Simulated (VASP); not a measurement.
# Rh (Fm-3m) in VASP: a series of runs, part 2 of 2

VASP 6.6.1. Earlier steps stand in the parts before.

## (3) Single point, r2SCAN

This run uses another cell than the first one, of 13.50 Å³/atom.

POSCAR reads:

```
Rh
1.0
    0.0000000000      1.8900000000      1.8900000000
    1.8900000000      0.0000000000      1.8900000000
    1.8900000000      1.8900000000      0.0000000000
Rh
1
Direct
    0.0000000000      0.0000000000      0.0000000000
```

INCAR.step1 reads:

```
SYSTEM = Rh
PREC     = Accurate       ! precision mode
ENCUT    = 550            ! plane-wave cutoff, eV
ISMEAR   = 0              ! smearing method
SIGMA    = 0.1            ! smearing width, eV
LREAL    = .False.        ! projectors in reciprocal space
LASPH    = .True.         ! aspherical terms in the spheres
NELM     = 120            ! most SCF steps
NBANDS   = 14             ! bands
GGA      = PE             ! functional
ALGO     = Normal         ! electronic algorithm
EDIFF    = 1E-5           ! SCF threshold, eV
LWAVE    = .True.         ! write WAVECAR
LCHARG   = .False.        ! write CHGCAR
GGA_COMPAT= .False.
```

INCAR.step2 reads:

```
SYSTEM = Rh
PREC     = Accurate       ! precision mode
ENCUT    = 550            ! plane-wave cutoff, eV
EDIFF    = 1E-6           ! SCF threshold, eV
ISMEAR   = 0              ! smearing method
SIGMA    = 0.1            ! smearing width, eV
LREAL    = .False.        ! projectors in reciprocal space
LASPH    = .True.         ! aspherical terms in the spheres
NELM     = 120            ! most SCF steps
ALGO     = Normal         ! electronic algorithm
ISIF     = 2              ! what is computed and relaxed
LWAVE    = .False.        ! write WAVECAR
LCHARG   = .False.        ! write CHGCAR
METAGGA  = R2SCAN         ! meta-GGA
LMIXTAU  = .True.       
NBANDS   = 14             ! bands
ISTART   = 1            
GGA_COMPAT= .False.
```

KPOINTS reads:

```
Automatic mesh
0
Gamma
  8 8 8
  0 0 0
```

Potentials or basis: VASP PAW PBE potentials, release 64 (Rh_pv).

Launch:

```sh
$ cat potpaw_PBE.64/Rh_pv/POTCAR > POTCAR
$ cp INCAR.step1 INCAR
$ mpirun -np 1 vasp_std > vasp.out
$ cp INCAR.step2 INCAR
$ mpirun -np 1 vasp_std > vasp.out
```

OUTCAR:

```text
SYSTEM = Rh
   PREC = Accurate
   ENCUT = 550
   EDIFF = 1E-6
   ISMEAR = 0
   LREAL = .False.
   LASPH = .True.
   NELM = 120
   ISIF = 2
   METAGGA = R2SCAN
   ISTART = 1

 ion  position               nearest neighbor table
   1  0.000  0.000  0.000-

  LATTYP: Found a face centered cubic cell.
 ALAT       =     3.7800000000

  Lattice vectors:

 A1 = (   0.0000000000,   1.8900000000,   1.8900000000)
 A2 = (   1.8900000000,   0.0000000000,   1.8900000000)
 A3 = (   1.8900000000,   1.8900000000,   0.0000000000)

Analysis of symmetry for initial positions (statically):
=====================================================================
 Subroutine PRICEL returns:
 Original cell was already a primitive cell.

 Routine SETGRP: Setting up the symmetry group for a
 face centered cubic supercell.

 Subroutine GETGRP returns: Found 48 space group operations
 (whereof 48 operations were pure point group operations)
 out of a pool of 48 trial point group operations.

The static configuration has the point symmetry O_h .

Analysis of symmetry for dynamics (positions and initial velocities):
=====================================================================
 Subroutine PRICEL returns:
 Original cell was already a primitive cell.

 Routine SETGRP: Setting up the symmetry group for a
 face centered cubic supercell.

 Subroutine GETGRP returns: Found 48 space group operations
 (whereof 48 operations were pure point group operations)
 out of a pool of 48 trial point group operations.

The dynamic configuration has the point symmetry O_h .

 Subroutine INISYM returns: Found 48 space group operations
 (whereof 48 operations are pure point group operations),
 and found     1 'primitive' translations

----------------------------------------------------------------------------------------

                                     Primitive cell

  volume of cell :      13.5025

  direct lattice vectors                    reciprocal lattice vectors
     0.000000000  1.890000000  1.890000000    -0.264550265  0.264550265  0.264550265
[... 114 lines left out ...]
   LRPA    =     F    only Hartree local field effects (RPA)
 non-spin polarized calculation
 Gauss-broadening in eV      SIGMA  =   0.10
  energy-cutoff  :      550.00
  volume of cell :       13.50
 maximum number of plane-waves:       411
   NGX = 11   NGY = 11   NGZ = 11

 number of electron      15.0000006 magnetization

 Free energy of the ion-electron system (eV)
  ---------------------------------------------------
  ext. energy  EPLUGINS =         0.00000000
  ---------------------------------------------------
  free energy    TOTEN  =       -24.10675934 eV

  energy without entropy =      -24.09936273  energy(sigma->0) =      -24.10306104

 E-fermi :  12.1128     XC(G=0): -15.3293

 val. band max:       12.0927750685   @ k =  -0.3750   0.2500   0.0000
 cond. band min:      12.1686460606   @ k =   0.3750   0.0000   0.0000
 fundamental gap:      0.0758709920
 Fermi energy:        12.1127509329

 k-point     1 :       0.0000    0.0000    0.0000
  band No.  band energies     occupation
      1     -35.7157      2.00000
      2     -35.7157      2.00000
      3     -35.7157      2.00000
      4       3.7590      2.00000
      5       8.8296      2.00000
      6       8.8296      2.00000
      7       8.8296      2.00000
      8      10.9894      2.00000
      9      10.9894      2.00000
     10      28.7559      0.00000
     11      29.5164      0.00000
     12      34.6258      0.00000
     13      34.6258      0.00000
     14      34.6258      0.00000
[... 377 lines left out ...]
      1     -36.4400      2.00000
      2     -36.0512      2.00000
      3     -35.9012      2.00000
      4       6.7823      2.00000
      5       7.6560      2.00000
      6       9.2914      2.00000
      7       9.9277      2.00000
      8      12.5054      0.00000
      9      17.8922      0.00000
     10      21.1425      0.00000
     11      29.0332      0.00000
     12      29.5141      0.00000
     13      29.9227      0.00000
     14      34.4144      0.00000

 [... further k-points ...]

------------------------ aborting loop because EDIFF is reached ----------------------------------------

  FORCE on cell =-STRESS in cart. coord.  units (eV):
  Direction    XX          YY          ZZ          XY          YZ          ZX
  --------------------------------------------------------------------------------------
  -------------------------------------------------------------------------------------
  Total        0.5608004      0.5608004      0.5608004      0.0000000      0.0000000     -0.0000000
  in kB       66.5431687     66.5431687     66.5431687      0.0000000      0.0000000     -0.0000000
  external PRESSURE =      66.5431687 kB  Pullay stress =       0.0000000 kB

 VOLUME and BASIS-vectors are now :
 -----------------------------------------------------------------------------
  energy-cutoff  :      550.00
  volume of cell :       13.50
      direct lattice vectors                 reciprocal lattice vectors
     0.000000000  1.890000000  1.890000000    -0.264550265  0.264550265  0.264550265
     1.890000000  0.000000000  1.890000000     0.264550265 -0.264550265  0.264550265
     1.890000000  1.890000000  0.000000000     0.264550265  0.264550265 -0.264550265

 POSITION                                       TOTAL-FORCE (eV/Angst)
 -----------------------------------------------------------------------------------
      0.00000      0.00000      0.00000         0.000000      0.000000      0.000000
 -----------------------------------------------------------------------------------
    total drift:                                0.000000     -0.000000      0.000000

  FREE ENERGIE OF THE ION-ELECTRON SYSTEM (eV)
  ---------------------------------------------------
  free  energy   TOTEN  =       -24.1067593438 eV

  energy  without entropy=      -24.0993627306  energy(sigma->0) =      -24.10306104
```

OUTCAR.step1:

```text
SYSTEM = Rh
   PREC = Accurate
   ENCUT = 550
   ISMEAR = 0
   LREAL = .False.
   LASPH = .True.
   NELM = 120
[... 624 lines left out ...]
 -----------------------------------------------------------------------------------
      0.00000      0.00000      0.00000         0.000000     -0.000000      0.000000
 -----------------------------------------------------------------------------------
    total drift:                                0.000000     -0.000000     -0.000000

  FREE ENERGIE OF THE ION-ELECTRON SYSTEM (eV)
  ---------------------------------------------------
  free  energy   TOTEN  =        -7.2105981292 eV

  energy  without entropy=       -7.2013683994  energy(sigma->0) =       -7.20598326
```

It took 22 s on 1 thread of Intel Xeon 8481C, shared host; peak memory 0.13 GiB.

What came out:

| Item | Value |
| --- | --- |
| Free energy | -24.1068 eV |
| Pressure | 6.7 GPa |
| Band gap on the k mesh | zero (an odd number of electrons rules out a gap without spin polarisation) |

Levels at points of the mesh, in eV from the Fermi level:
| k point | band 5 | band 6 | band 7 | band 8 | band 9 | band 10 |
| --- | --- | --- | --- | --- | --- | --- |
| (0.00, 0.00, 0.00) | -3.28 | -3.28 | -3.28 | -1.12 | -1.12 | 16.64 |
| (0.50, 0.00, 0.00) | -3.41 | -3.41 | 0.59 | 0.59 | 0.85 | 9.25 |
| (0.50, 0.50, 0.00) | -6.37 | 0.51 | 1.06 | 1.06 | 3.47 | 13.09 |

Caveat: the cell stands under pressure; an empty level that is flat over the whole mesh can mark a ghost state of the potentials, or a narrow d or f band; the PAW data sets were made with another functional, which shifts forces and pressure a little.

The gap in the log of VASP goes by the Fermi energy; the results here count the filled bands.